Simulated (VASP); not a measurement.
# PtSe2 in VASP: settings compared, part 2 of 2

VASP 6.6.1.

## (3) Single point, r2SCAN (strain -3.0%)

Input file POSCAR:

```
PtSe2
1.0
    3.5917035495      0.0000000000      0.0000000000
   -1.7958517748      3.1105065168      0.0000000000
    0.0000000000      0.0000000000     30.0620632936
Pt Se
1 2
Direct
    0.0000000000      0.0000000000      0.2993806484
    0.3333333333      0.6666666667      0.3452792205
    0.6666666667      0.3333333333      0.2534820762
```

Input file INCAR.step1:

```
PREC = Accurate ; ENCUT = 520
ISMEAR = 0 ; SIGMA = 0.01
LREAL = False ; LASPH = True
NELM = 60 ; LDIPOL = True
IDIPOL = 3 ; DIPOL = 0.5 0.5 0.299
NBANDS = 18 ; GGA = PE
ALGO = Normal ; EDIFF = 1E-4
LWAVE = True ; LCHARG = False
```

Input file INCAR.step2:

```
PREC = Accurate ; ENCUT = 520
EDIFF = 1E-7 ; ISMEAR = 0
SIGMA = 0.01 ; LREAL = False
LASPH = True ; NELM = 60
ALGO = Normal ; ISIF = 2
LWAVE = False ; LCHARG = True
LDIPOL = True ; IDIPOL = 3
DIPOL = 0.5 0.5 0.299 ; METAGGA = R2SCAN
LMIXTAU = True ; LELF = True
LVHAR = True ; LVACPOTAV = True
NBANDS = 18 ; ISTART = 1
```

Input file KPOINTS:

```
Automatic mesh
0
Gamma
  12 12 1
```

Potentials or basis: VASP PAW PBE potentials, release 64 (Pt, Se).

Run with:

```console
> cat potpaw_PBE.64/Pt/POTCAR potpaw_PBE.64/Se/POTCAR > POTCAR
> cp INCAR.step1 INCAR
> mpirun -np 1 vasp_std > vasp.out
> cp INCAR.step2 INCAR
> mpirun -np 1 vasp_std > vasp.out
```

OUTCAR:

```text
PREC = Accurate
   ENCUT = 520
   EDIFF = 1E-7
   ISMEAR = 0
   LREAL = False
   LASPH = True
   NELM = 60
   ISIF = 2
   METAGGA = R2SCAN
   ISTART = 1

 ion  position               nearest neighbor table
   1  0.000  0.000  0.299-   2 2.49   2 2.49   2 2.49   3 2.49   3 2.49   3 2.49
   2  0.333  0.667  0.345-   1 2.49   1 2.49   1 2.49
   3  0.667  0.333  0.253-   1 2.49   1 2.49   1 2.49

  LATTYP: Found a hexagonal cell.
 ALAT       =     3.5917035495
 C/A-ratio  =     8.3698620666

  Lattice vectors:

 A1 = (   3.5917035495,   0.0000000000,   0.0000000000)
 A2 = (  -1.7958517748,   3.1105065168,   0.0000000000)
 A3 = (   0.0000000000,   0.0000000000,  30.0620632936)

Analysis of symmetry for initial positions (statically):
=====================================================================
 Subroutine PRICEL returns:
 Original cell was already a primitive cell.

 Routine SETGRP: Setting up the symmetry group for a
 hexagonal supercell.

 Subroutine GETGRP returns: Found 12 space group operations
 (whereof  6 operations were pure point group operations)
 out of a pool of 24 trial point group operations.

The static configuration has the point symmetry C_3v.
 The point group associated with its full space group is D_3d.

Analysis of symmetry for dynamics (positions and initial velocities):
=====================================================================
 Subroutine PRICEL returns:
 Original cell was already a primitive cell.

 Routine SETGRP: Setting up the symmetry group for a
 hexagonal supercell.

 Subroutine GETGRP returns: Found 12 space group operations
 (whereof  6 operations were pure point group operations)
 out of a pool of 24 trial point group operations.

The dynamic configuration has the point symmetry C_3v.
 The point group associated with its full space group is D_3d.

 Subroutine INISYM returns: Found 12 space group operations
 (whereof  6 operations are pure point group operations),
[... 116 lines left out ...]
   LORBIT       =      0    0 simple, 1 ext, 2 COOP (PROOUT), +10 PAW based schemes
   METAGGA = R2SCAN    functional components
   LHFCALC =     F    Hartree Fock is set to
   AEXX    =    0.0000 exact exchange contribution
   IVDW    =     0    specifies the selected vdW correction
   LEPSILON=     F    determine dielectric tensor
   LRPA    =     F    only Hartree local field effects (RPA)
 non-spin polarized calculation
 Gauss-broadening in eV      SIGMA  =   0.01
  energy-cutoff  :      520.00
  volume of cell :      335.85
 maximum number of plane-waves:      9123
 NGX is ok and might be reduce to    28
   NGX = 13   NGY = 13   NGZ =111

 dipolmoment           0.000000      0.000000     -0.000002 electrons x Angstroem

 number of electron      21.9999999 magnetization

 dipolmoment           0.000000      0.000000      0.000000 electrons x Angstroem

 Free energy of the ion-electron system (eV)
  ---------------------------------------------------
  ext. energy  EPLUGINS =         0.00000000
  ---------------------------------------------------
  free energy    TOTEN  =       -81.36959436 eV

  energy without entropy =      -81.36959436  energy(sigma->0) =      -81.36959436

 E-fermi :  -3.5766     XC(G=0):  -2.3321

 val. band max:       -3.6714250685   @ k =   0.0833  -0.0000   0.0000
 cond. band min:      -2.3045302545   @ k =   0.2500   0.2500   0.0000
 fundamental gap:      1.3668948139
 Fermi energy:        -3.5766256451

 k-point     1 :       0.0000    0.0000    0.0000
  band No.  band energies     occupation
      1     -18.6677      2.00000
      2     -16.8853      2.00000
      3      -9.5889      2.00000
      4      -9.1737      2.00000
      5      -9.1737      2.00000
      6      -7.0142      2.00000
[... 376 lines left out ...]
      5      -9.1803      2.00000
      6      -7.6238      2.00000
[... 10 lines left out ...]
     17       5.7565      0.00000
     18       6.3348      0.00000

------------------------ aborting loop because EDIFF is reached ----------------------------------------

 vacuum level on the upper side and lower side of the slab       (xc-potential included)        -0.020        -0.020

  FORCE on cell =-STRESS in cart. coord.  units (eV):
  Direction    XX          YY          ZZ          XY          YZ          ZX
  --------------------------------------------------------------------------------------
  -------------------------------------------------------------------------------------
  Total        2.4050811      2.4050811      0.0279210     -0.0000000      0.0000000      0.0000000
  in kB       11.4733414     11.4733414      0.1331958     -0.0000000      0.0000000      0.0000000
  external PRESSURE =       7.6932928 kB  Pullay stress =       0.0000000 kB

 VOLUME and BASIS-vectors are now :
 -----------------------------------------------------------------------------
  energy-cutoff  :      520.00
  volume of cell :      335.85
      direct lattice vectors                 reciprocal lattice vectors
     3.591703550  0.000000000  0.000000000     0.278419415  0.160745524  0.000000000
    -1.795851775  3.110506517  0.000000000     0.000000000  0.321491048  0.000000000
     0.000000000  0.000000000 30.062063294     0.000000000  0.000000000  0.033264516

 POSITION                                       TOTAL-FORCE (eV/Angst)
 -----------------------------------------------------------------------------------
      0.00000      0.00000      9.00000        -0.000000      0.000000      0.000000
     -0.00000      2.07367     10.37981        -0.000000     -0.000000      0.015567
      1.79585      1.03684      7.62019         0.000000      0.000000     -0.015567
 -----------------------------------------------------------------------------------
    total drift:                                0.000001     -0.000000      0.000114

  FREE ENERGIE OF THE ION-ELECTRON SYSTEM (eV)
  ---------------------------------------------------
  free  energy   TOTEN  =       -81.3695943557 eV

  energy  without entropy=      -81.3695943557  energy(sigma->0) =      -81.36959436

 vacuum level on the upper side and lower side of the slab         2.001         2.001
```

It took 10 min on 1 thread of AMD EPYC 9R45 (Zen 5), shared host; peak memory 0.51 GiB.

What came out:

```
Free energy                            : -81.3696 eV
Largest force                          : 0.016 eV/Å
Band gap on the k mesh                 : 1.37 eV (least direct gap 1.77 eV)
Ionisation potential of the upper face : 5.67 eV
```

Forces in eV/Å, atoms in the order of the input:
```
Pt   0.000  0.000  0.000
Se   0.000  0.000  0.016
Se   0.000  0.000 -0.016
```

Levels at points of the mesh, in eV from the valence-band top:
```
           k point  band 7  band 8  band 9  band 10  band 11  band 12  band 13  band 14  band 15  band 16
(0.00, 0.00, 0.00)   -3.34   -1.78   -1.13    -0.01    -0.01     3.09     3.09     5.11     5.61     5.76
(0.50, 0.00, 0.00)   -2.79   -2.62   -2.18    -1.94    -1.86     2.59     2.76     4.88     6.52     7.93
```

Caveat: the cell differs from its parent crystal (strain -3.0%); the PAW data sets were made with another functional, which shifts forces and pressure a little; spin-orbit coupling is left out, which moves the levels of the heavy elements.

## (4) Single point, r2SCAN (strain -2.0%)

Input file POSCAR:

```
PtSe2
1.0
    3.6287314212      0.0000000000      0.0000000000
   -1.8143657106      3.1425735943      0.0000000000
    0.0000000000      0.0000000000     30.0620632936
Pt Se
1 2
Direct
    0.0000000000      0.0000000000      0.2993806484
    0.3333333333      0.6666666667      0.3445809370
    0.6666666667      0.3333333333      0.2541803597
```

Input file INCAR.step1:

```
SYSTEM = PtSe2
PREC     = Accurate       ! precision mode
ENCUT    = 520            ! plane-wave cutoff, eV
ISMEAR   = 0              ! smearing method
SIGMA    = 0.01           ! smearing width, eV
LREAL    = .False.        ! projectors in reciprocal space
LASPH    = .True.         ! aspherical terms in the spheres
NELM     = 60             ! most SCF steps
LDIPOL   = .True.       
IDIPOL   = 3            
DIPOL    = 0.5 0.5 0.299
NBANDS   = 18             ! bands
GGA      = PE             ! functional
ALGO     = Normal         ! electronic algorithm
EDIFF    = 1E-4           ! SCF threshold, eV
LWAVE    = .True.         ! write WAVECAR
LCHARG   = .False.        ! write CHGCAR
```

Input file INCAR.step2:

```
SYSTEM = PtSe2
PREC     = Accurate       ! precision mode
ENCUT    = 520            ! plane-wave cutoff, eV
EDIFF    = 1E-7           ! SCF threshold, eV
ISMEAR   = 0              ! smearing method
SIGMA    = 0.01           ! smearing width, eV
LREAL    = .False.        ! projectors in reciprocal space
LASPH    = .True.         ! aspherical terms in the spheres
NELM     = 60             ! most SCF steps
ALGO     = Normal         ! electronic algorithm
ISIF     = 2              ! what is computed and relaxed
LWAVE    = .False.        ! write WAVECAR
LCHARG   = .False.        ! write CHGCAR
LDIPOL   = .True.       
IDIPOL   = 3            
DIPOL    = 0.5 0.5 0.299
METAGGA  = R2SCAN         ! meta-GGA
LMIXTAU  = .True.       
NBANDS   = 18             ! bands
ISTART   = 1
```

Input file KPOINTS:

```
Automatic mesh
0
Gamma
  12 12 1
  0 0 0
```

Potentials or basis: VASP PAW PBE potentials, release 64 (Pt, Se).

Run with:

```console
> cat potpaw_PBE.64/Pt/POTCAR potpaw_PBE.64/Se/POTCAR > POTCAR
> cp INCAR.step1 INCAR
> mpirun -np 1 vasp_std > vasp.out
> cp INCAR.step2 INCAR
> mpirun -np 1 vasp_std > vasp.out
```

OUTCAR:

```text
SYSTEM = PtSe2
   PREC = Accurate
   ENCUT = 520
   EDIFF = 1E-7
   ISMEAR = 0
   LREAL = .False.
   LASPH = .True.
   NELM = 60
   ISIF = 2
   METAGGA = R2SCAN
   ISTART = 1

 ion  position               nearest neighbor table
   1  0.000  0.000  0.299-   2 2.50   2 2.50   2 2.50   3 2.50   3 2.50   3 2.50
   2  0.333  0.667  0.345-   1 2.50   1 2.50   1 2.50
   3  0.667  0.333  0.254-   1 2.50   1 2.50   1 2.50

  LATTYP: Found a hexagonal cell.
 ALAT       =     3.6287314212
 C/A-ratio  =     8.2844553107

  Lattice vectors:

 A1 = (   3.6287314212,   0.0000000000,   0.0000000000)
 A2 = (  -1.8143657106,   3.1425735943,   0.0000000000)
 A3 = (   0.0000000000,   0.0000000000,  30.0620632936)

Analysis of symmetry for initial positions (statically):
=====================================================================
 Subroutine PRICEL returns:
 Original cell was already a primitive cell.

 Routine SETGRP: Setting up the symmetry group for a
 hexagonal supercell.

 Subroutine GETGRP returns: Found 12 space group operations
 (whereof  6 operations were pure point group operations)
 out of a pool of 24 trial point group operations.
[... 170 lines left out ...]
 fundamental gap:      1.4853938392
 Fermi energy:        -3.7174621588

 k-point     1 :       0.0000    0.0000    0.0000
  band No.  band energies     occupation
      1     -18.6677      2.00000
      2     -16.8500      2.00000
      3      -9.5332      2.00000
      4      -9.2505      2.00000
      5      -9.2505      2.00000
      6      -7.0483      2.00000
[... 376 lines left out ...]
      5      -9.1761      2.00000
      6      -7.6378      2.00000
[... 10 lines left out ...]
     17       5.6722      0.00000
     18       6.1014      0.00000

------------------------ aborting loop because EDIFF is reached ----------------------------------------

 vacuum level on the upper side and lower side of the slab       (xc-potential included)         0.007         0.006

  FORCE on cell =-STRESS in cart. coord.  units (eV):
  Direction    XX          YY          ZZ          XY          YZ          ZX
  --------------------------------------------------------------------------------------
  -------------------------------------------------------------------------------------
  Total        1.6069351      1.6069351      0.0220821      0.0000000      0.0000000      0.0000000
  in kB        7.5101713      7.5101713      0.1032027      0.0000000      0.0000000      0.0000000
  external PRESSURE =       5.0411818 kB  Pullay stress =       0.0000000 kB

 VOLUME and BASIS-vectors are now :
 -----------------------------------------------------------------------------
  energy-cutoff  :      520.00
  volume of cell :      342.81
      direct lattice vectors                 reciprocal lattice vectors
     3.628731421  0.000000000  0.000000000     0.275578400  0.159105264  0.000000000
    -1.814365711  3.142573594  0.000000000     0.000000000  0.318210527  0.000000000
     0.000000000  0.000000000 30.062063294     0.000000000  0.000000000  0.033264516

 POSITION                                       TOTAL-FORCE (eV/Angst)
 -----------------------------------------------------------------------------------
      0.00000      0.00000      9.00000        -0.000000      0.000000     -0.000000
     -0.00000      2.09505     10.35881         0.000000      0.000000      0.012614
      1.81437      1.04752      7.64119        -0.000000     -0.000000     -0.012614
 -----------------------------------------------------------------------------------
    total drift:                                0.000001     -0.000000      0.000043

  FREE ENERGIE OF THE ION-ELECTRON SYSTEM (eV)
  ---------------------------------------------------
  free  energy   TOTEN  =       -81.4104475344 eV

  energy  without entropy=      -81.4104475344  energy(sigma->0) =      -81.41044753

 vacuum level on the upper side and lower side of the slab         1.969         1.968
```

OUTCAR.step1:

```text
SYSTEM = PtSe2
   PREC = Accurate
   ENCUT = 520
   ISMEAR = 0
   LREAL = .False.
   LASPH = .True.
   NELM = 60
[... 625 lines left out ...]
     -0.00000      2.09505     10.35881         0.000000      0.000000      0.211251
      1.81437      1.04752      7.64119        -0.000000     -0.000000     -0.211251
 -----------------------------------------------------------------------------------
    total drift:                                0.000000      0.000000     -0.001475

  FREE ENERGIE OF THE ION-ELECTRON SYSTEM (eV)
  ---------------------------------------------------
  free  energy   TOTEN  =       -14.2203666437 eV

  energy  without entropy=      -14.2203666437  energy(sigma->0) =      -14.22036664

 vacuum level on the upper side and lower side of the slab         1.587         1.505
```

OSZICAR.step1:

```text
N       E                     dE             d eps       ncg     rms          rms(c)
DAV:   1     0.172766106085E+03    0.17277E+03   -0.66680E+03   684   0.847E+02
DAV:   2     0.346476546206E+01   -0.16930E+03   -0.15982E+03  1132   0.153E+02
DAV:   3    -0.147762049423E+02   -0.18241E+02   -0.18110E+02   868   0.639E+01
DAV:   4    -0.150623857741E+02   -0.28618E+00   -0.28571E+00   892   0.941E+00
DAV:   5    -0.150675319709E+02   -0.51462E-02   -0.51455E-02   936   0.118E+00    0.131E+01
DAV:   6    -0.144066091627E+02    0.66092E+00   -0.43829E+00   736   0.184E+01    0.713E+00
DAV:   7    -0.142877221806E+02    0.11889E+00   -0.13579E+00   754   0.109E+01    0.323E+00
DAV:   8    -0.142223401894E+02    0.65382E-01   -0.12480E-01   830   0.357E+00    0.680E-01
DAV:   9    -0.142203348643E+02    0.20053E-02   -0.30432E-02   938   0.129E+00    0.220E-01
DAV:  10    -0.142204408924E+02   -0.10603E-03   -0.11932E-03   832   0.224E-01    0.233E-01
DAV:  11    -0.142203666437E+02    0.74249E-04   -0.12343E-04   702   0.960E-02
   1 F= -.14220367E+02 E0= -.14220367E+02  d E =-.162710E-56
```

It took 8.4 min on 1 thread of AMD EPYC 9R45 (Zen 5), shared host; peak memory 0.49 GiB.

Results:

| Property | Result |
| --- | --- |
| Free energy | -81.4104 eV |
| Largest force | 0.013 eV/Å |
| Band gap on the k mesh | 1.49 eV (least direct gap 1.84 eV) |

Forces on the atoms (eV/Å):
```
Pt   0.000  0.000  0.000
Se   0.000  0.000  0.013
Se   0.000  0.000 -0.013
```

Caveat: the cell differs from its parent crystal (strain -2.0%); the PAW data sets were made with another functional, which shifts forces and pressure a little; spin-orbit coupling is left out, which moves the levels of the heavy elements.

## (5) Summary

```tsv
level	cell	k mesh	grid for exact exchange (PRECFOCK)	share of exact exchange	screening parameter	gap on the mesh (eV)	largest force (eV/Å)
HSE06	a = 3.703, b = 3.703, c = 30.062 Å, angles 90.0, 90.0, 120.0°, 3 atoms, atomic positions A	6 × 6 × 1	Normal	0.25	0.2079 1/Å	2.20	0.29
r2SCAN	a = 3.592, b = 3.592, c = 30.062 Å, angles 90.0, 90.0, 120.0°, 3 atoms, atomic positions B	12 × 12 × 1	-	-	-	1.37	0.02
r2SCAN	a = 3.629, b = 3.629, c = 30.062 Å, angles 90.0, 90.0, 120.0°, 3 atoms, atomic positions C	12 × 12 × 1	-	-	-	1.49	0.01
```

Alike in all rows: task single point; potentials or basis VASP PAW PBE potentials, release 64 (Pt, Se); no spin polarisation; cutoff (eV) 520; smearing gaussian 0.01 eV.

Caveats: the PAW data sets were made with another functional, which shifts forces and pressure a little; spin-orbit coupling is left out, which moves the levels of the heavy elements.

Total energies depend on the potentials used, so only differences within one code and one set of settings carry meaning.
